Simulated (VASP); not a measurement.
# GaN in VASP: single point with PBEsol+D3(BJ)

Aim: the single point of GaN with PBEsol+D3(BJ).

Program: VASP 6.6.1. These are calculated values, not measurements. Logs are shortened: lines on timing, memory, paths and dates and some standing lists are left out, and cuts for length are marked.

**1. The cell of the first run**

The cell holds a slab with vacuum, 2 atoms: a = 3.148 Å, b = 3.148 Å, c = 21.320 Å, α = 90.00°, β = 90.00°, γ = 120.00°.

**2. Single point, PBEsol+D3(BJ)**

File INCAR:

```
SYSTEM = GaN
ALGO = Normal ; DIPOL = 0.5 0.5 0.640
EDIFF = 1E-6 ; ENCUT = 520
GGA = PS ; GGA_COMPAT = .False.
IDIPOL = 3 ; ISIF = 2
ISMEAR = 0 ; IVDW = 12
LASPH = .True. ; LCHARG = .False.
LDIPOL = .True. ; LREAL = .False.
LWAVE = .False. ; NBANDS = 16
NELM = 120 ; NELMDL = -8
PREC = Accurate ; SIGMA = 0.04
```

File KPOINTS:

```
k-points
0
Gamma
  12 12 1
  0 0 0
```

File POSCAR:

```
GaN
1.0
    3.1477925261      0.0000000000      0.0000000000
   -1.5738962631      2.7260682935      0.0000000000
    0.0000000000      0.0000000000     21.3200000000
Ga N
1 1
Direct
    0.3333333333      0.6666666667      0.6388484909
    0.0000000000      0.0000000000      0.6406815064
```

Potentials or basis: VASP PAW PBE potentials, release 64 (Ga_d, N).

Command:

```console
> cat potpaw_PBE.64/Ga_d/POTCAR potpaw_PBE.64/N/POTCAR > POTCAR
> mpirun -np 1 vasp_std > vasp.out
```

OUTCAR:

```text
SYSTEM = GaN
   EDIFF = 1E-6
   ENCUT = 520
   GGA = PS
   ISIF = 2
   ISMEAR = 0
   IVDW = 12
   LASPH = .True.
   LREAL = .False.
   NELM = 120
   NELMDL = -8
   PREC = Accurate
 IVDW          = 12

 ion  position               nearest neighbor table
   1  0.333  0.667  0.639-   2 1.82   2 1.82   2 1.82
   2  0.000  0.000  0.641-   1 1.82   1 1.82   1 1.82

  LATTYP: Found a hexagonal cell.
 ALAT       =     3.1477925261
 C/A-ratio  =     6.7730003878

  Lattice vectors:

 A1 = (   3.1477925261,   0.0000000000,   0.0000000000)
 A2 = (  -1.5738962631,   2.7260682935,   0.0000000000)
 A3 = (   0.0000000000,   0.0000000000,  21.3200000000)

Analysis of symmetry for initial positions (statically):
=====================================================================
 Subroutine PRICEL returns:
 Original cell was already a primitive cell.

 Routine SETGRP: Setting up the symmetry group for a
 hexagonal supercell.

 Subroutine GETGRP returns: Found  6 space group operations
 (whereof  6 operations were pure point group operations)
 out of a pool of 24 trial point group operations.

The static configuration has the point symmetry C_3v.

Analysis of symmetry for dynamics (positions and initial velocities):
=====================================================================
 Subroutine PRICEL returns:
 Original cell was already a primitive cell.

 Routine SETGRP: Setting up the symmetry group for a
 hexagonal supercell.

 Subroutine GETGRP returns: Found  6 space group operations
 (whereof  6 operations were pure point group operations)
 out of a pool of 24 trial point group operations.

The dynamic configuration has the point symmetry C_3v.

 Subroutine INISYM returns: Found  6 space group operations
 (whereof  6 operations are pure point group operations),
 and found     1 'primitive' translations

----------------------------------------------------------------------------------------

                                     Primitive cell

  volume of cell :     182.9490

  direct lattice vectors                    reciprocal lattice vectors
     3.147792526  0.000000000  0.000000000     0.317682945  0.183414334  0.000000000
    -1.573896263  2.726068294  0.000000000     0.000000000  0.366828668  0.000000000
     0.000000000  0.000000000 21.320000000     0.000000000  0.000000000  0.046904315

  length of vectors
     3.147792526  3.147792526 21.320000000     0.366828668  0.366828668  0.046904315

  position of ions in fractional coordinates (direct lattice)
     0.333333333  0.666666667  0.638848491
     0.000000000  0.000000000  0.640681506

  ion indices of the primitive-cell ions
   primitive index   ion index
                 1           1
                 2           2

----------------------------------------------------------------------------------------

 KPOINTS: k-points

Automatic generation of k-mesh.
 Grid dimensions read from file:
 generate k-points for:   12   12    1

 Generating k-lattice:

  Cartesian coordinates                     Fractional coordinates (reciprocal lattice)
     0.026473579  0.015284528  0.000000000     0.083333333 -0.000000000  0.000000000
     0.000000000  0.030569056  0.000000000     0.000000000  0.083333333  0.000000000
     0.000000000  0.000000000  0.046904315     0.000000000  0.000000000  1.000000000

  Length of vectors
     0.030569056  0.030569056  0.046904315

  Shift w.r.t. Gamma in fractional coordinates (k-lattice)
     0.000000000  0.000000000  0.000000000

 Subroutine IBZKPT returns following result:
 ===========================================

 Found     19 irreducible k-points:

 Following reciprocal coordinates:
            Coordinates               Weight
  0.000000  0.000000  0.000000      1.000000
  0.083333 -0.000000  0.000000      6.000000
  0.166667  0.000000  0.000000      6.000000
  0.250000  0.000000  0.000000      6.000000
  0.333333  0.000000  0.000000      6.000000
  0.416667  0.000000  0.000000      6.000000
[... 11 lines left out ...]
  0.333333  0.250000  0.000000     12.000000
  0.333333  0.333333  0.000000      2.000000
   k-points           NKPTS =     19   k-points in BZ     NKDIM =     19   number of bands    NBANDS=     16
   number of dos      NEDOS =    301   number of ions     NIONS =      2
   total plane-waves  NPLWV =  92160
   dimension x,y,z NGX =    24 NGY =   24 NGZ =  160
   dimension x,y,z NGXF=    48 NGYF=   48 NGZF=  320
   ions per type =               1   1
   NGX,Y,Z   is equivalent  to a cutoff of  12.68, 12.68, 12.48 a.u.
   NGXF,Y,Z  is equivalent  to a cutoff of  25.35, 25.35, 24.95 a.u.
 SYSTEM =  GaN
   PREC   = accura    normal or accurate (medium, high low for compatibility)
   ISTART =      0    job   : 0-new  1-cont  2-samecut
   ICHARG =      2    charge: 1-file 2-atom 10-const
   ISPIN  =      1    spin polarized calculation?
   LNONCOLLINEAR =      F non collinear calculations
   LSORBIT =      F    spin-orbit coupling
   LASPH  =      T    aspherical Exc in radial PAW
   ENCUT  =  520.0 eV  38.22 Ry    6.18 a.u.   5.85  5.85 39.64*2*pi/ulx,y,z
   NELM   =    120;   NELMIN=  2; NELMDL= -8     # of ELM steps
   EDIFF  = 0.1E-05   stopping-criterion for ELM
   LREAL  =      F    real-space projection
   EDIFFG = 0.1E-04   stopping-criterion for IOM
   NSW    =      0    number of steps for IOM
   IBRION =     -1    ionic relax: 0-MD 1-quasi-New 2-CG
   NFREE  =      0    steps in history (QN), initial steepest desc. (CG)
   ISIF   =      2    stress and relaxation
   ISYM   =      2    0-nonsym 1-usesym 2-fastsym
   POTIM  = 0.5000    time-step for ionic-motion
   TEBEG  =    0.0;   TEEND  =   0.0 temperature during run
   PSTRESS=    0.0 pullay stress
   NELECT =      18.0000    total number of electrons
   NUPDOWN=      -1.0000    fix difference up-down
   EMIN   =  10.00;   EMAX   =-10.00  energy-range for DOS
   EFERMI =   0.00;   METHOD = LEGACY
   ISMEAR =     0;   SIGMA  =   0.04  broadening in eV -4-tet -1-fermi 0-gaus
   EFERMI_NEDOS =   21; number of points for ismear=-14 and -15
   IALGO  =     38    algorithm
   IMIX   =      4    mixing-type and parameters
     AMIX     =   0.40;   BMIX     =  1.00
     AMIX_MAG =   1.60;   BMIX_MAG =  1.00
  volume/ion in A,a.u.               =      91.47       617.30
  Fermi-wavevector in a.u.,A,eV,Ry     =   0.755769  1.428196  7.771465  0.571187
  Thomas-Fermi vector in A             =   1.853738
   LORBIT       =      0    0 simple, 1 ext, 2 COOP (PROOUT), +10 PAW based schemes
   GGA     = PS    functional components
   LHFCALC =     F    Hartree Fock is set to
   AEXX    =    0.0000 exact exchange contribution
   IVDW    =    12    specifies the selected vdW correction
   LEPSILON=     F    determine dielectric tensor
   LRPA    =     F    only Hartree local field effects (RPA)
 non-spin polarized calculation
 Gauss-broadening in eV      SIGMA  =   0.04
  energy-cutoff  :      520.00
  volume of cell :      182.95
 maximum number of plane-waves:      4956
 NGX is ok and might be reduce to    24
   NGX = 11   NGY = 11   NGZ = 79

 dipolmoment           0.000000      0.000000     -0.000001 electrons x Angstroem

 number of electron      18.0000011 magnetization

 dipolmoment           0.000000      0.000000      0.011387 electrons x Angstroem

 Free energy of the ion-electron system (eV)
  ---------------------------------------------------
  ext. energy  EPLUGINS =         0.00000000
  ---------------------------------------------------
  free energy    TOTEN  =       -12.24066860 eV

  energy without entropy =      -12.24066860  energy(sigma->0) =      -12.24066860

 E-fermi :  -3.9069     XC(G=0):  -2.1058

 val. band max:       -4.1117509703   @ k =   0.3333   0.3333   0.0000
 cond. band min:      -1.5937460983   @ k =   0.0000   0.0000   0.0000
 fundamental gap:      2.5180048721
 Fermi energy:        -3.9068605333

 k-point     1 :       0.0000    0.0000    0.0000
  band No.  band energies     occupation
      1     -19.6063      2.00000
      2     -17.3954      2.00000
      3     -17.3954      2.00000
      4     -17.0558      2.00000
      5     -17.0558      2.00000
      6     -16.4129      2.00000
[... 8 lines left out ...]
     15       3.0553      0.00000
     16       3.4122      0.00000

 k-point     2 :       0.0833   -0.0000    0.0000
  band No.  band energies     occupation
      1     -19.5451      2.00000
      2     -17.3971      2.00000
      3     -17.3721      2.00000
      4     -17.0665      2.00000
      5     -17.0572      2.00000
      6     -16.3791      2.00000
[... 8 lines left out ...]
     15       3.2196      0.00000
     16       3.4844      0.00000

 k-point     3 :       0.1667    0.0000    0.0000
  band No.  band energies     occupation
      1     -19.3810      2.00000
      2     -17.3936      2.00000
      3     -17.3073      2.00000
      4     -17.0951      2.00000
      5     -17.0612      2.00000
      6     -16.2715      2.00000
[... 8 lines left out ...]
     15       3.6620      0.00000
     16       3.7030      0.00000

 k-point     4 :       0.2500    0.0000    0.0000
  band No.  band energies     occupation
      1     -19.1710      2.00000
      2     -17.3677      2.00000
      3     -17.2162      2.00000
      4     -17.1332      2.00000
      5     -17.0665      2.00000
      6     -16.0701      2.00000
[... 8 lines left out ...]
     15       4.0472      0.00000
     16       4.2394      0.00000
[... 229 lines left out ...]
 k-point    17 :       0.2500    0.2500    0.0000
  band No.  band energies     occupation
      1     -18.8158      2.00000
      2     -17.3245      2.00000
      3     -17.1830      2.00000
      4     -17.1034      2.00000
      5     -17.0401      2.00000
      6     -15.1999      2.00000
[... 8 lines left out ...]
     15       5.6988      0.00000
     16       5.8248      0.00000

 k-point    18 :       0.3333    0.2500    0.0000
  band No.  band energies     occupation
      1     -18.7620      2.00000
      2     -17.3066      2.00000
      3     -17.1875      2.00000
      4     -17.1132      2.00000
      5     -17.0278      2.00000
      6     -14.9125      2.00000
[... 8 lines left out ...]
     15       6.6152      0.00000
     16       6.7238      0.00000

 k-point    19 :       0.3333    0.3333    0.0000
  band No.  band energies     occupation
      1     -18.7395      2.00000
      2     -17.3071      2.00000
      3     -17.1844      2.00000
      4     -17.1217      2.00000
      5     -17.0282      2.00000
      6     -14.7916      2.00000
[... 8 lines left out ...]
     15       7.4530      0.00000
     16       7.7546      0.00000

------------------------ aborting loop because EDIFF is reached ----------------------------------------

 vacuum level on the upper side and lower side of the slab       (xc-potential included)        -0.037        -0.272

 Edisp (eV)   -0.13393

 E8    (eV) :    -0.0875

  FORCE on cell =-STRESS in cart. coord.  units (eV):
  Direction    XX          YY          ZZ          XY          YZ          ZX
  --------------------------------------------------------------------------------------
  -------------------------------------------------------------------------------------
  Total       1.02454     1.02454    -0.02169    -0.00000    -0.00000    -0.00000
  in kB       8.97243     8.97243    -0.18993    -0.00000    -0.00000    -0.00000
  external pressure =        5.92 kB  Pullay stress =        0.00 kB

 VOLUME and BASIS-vectors are now :
 -----------------------------------------------------------------------------
  energy-cutoff  :      520.00
  volume of cell :      182.95
      direct lattice vectors                 reciprocal lattice vectors
     3.147792526  0.000000000  0.000000000     0.317682945  0.183414334  0.000000000
    -1.573896263  2.726068294  0.000000000     0.000000000  0.366828668  0.000000000
     0.000000000  0.000000000 21.320000000     0.000000000  0.000000000  0.046904315

 POSITION                                       TOTAL-FORCE (eV/Angst)
 -----------------------------------------------------------------------------------
     -0.00000      1.81738     13.62025         0.000000      0.000000      0.139875
      0.00000      0.00000     13.65933        -0.000000     -0.000000     -0.139875
 -----------------------------------------------------------------------------------
    total drift:                               -0.000004      0.000004      0.000124

  FREE ENERGIE OF THE ION-ELECTRON SYSTEM (eV)
  ---------------------------------------------------
  free  energy   TOTEN  =       -12.3745957653 eV

  energy  without entropy=      -12.3745957653  energy(sigma->0) =      -12.37459577

 vacuum level on the upper side and lower side of the slab         1.232         0.990
```

It took 3.7 min on 1 thread of Intel Xeon 8259CL, shared host; peak memory 0.3 GiB.

Results:

```
Free energy                : -12.3746 eV
Largest force              : 0.140 eV/Å
Band gap on the k mesh     : 2.52 eV (least direct gap 2.68 eV)
Dispersion energy per atom : -0.067 eV
```

Forces in eV/Å, atoms in the order of the input:
```
Ga   0.000  0.000  0.140
N    0.000  0.000 -0.140
```

Levels at points of the mesh, in eV from the valence-band top:
```tsv
k point	band 5	band 6	band 7	band 8	band 9	band 10	band 11	band 12	band 13	band 14
(0.00, 0.00, 0.00)	-12.94	-12.30	-2.79	-0.16	-0.16	2.52	4.92	5.27	5.72	6.09
(0.50, 0.00, 0.00)	-12.91	-11.11	-6.27	-2.12	-0.37	4.83	5.62	8.54	9.50	9.88
```

Caveat: the PAW data sets were made with another functional, which shifts forces and pressure a little.
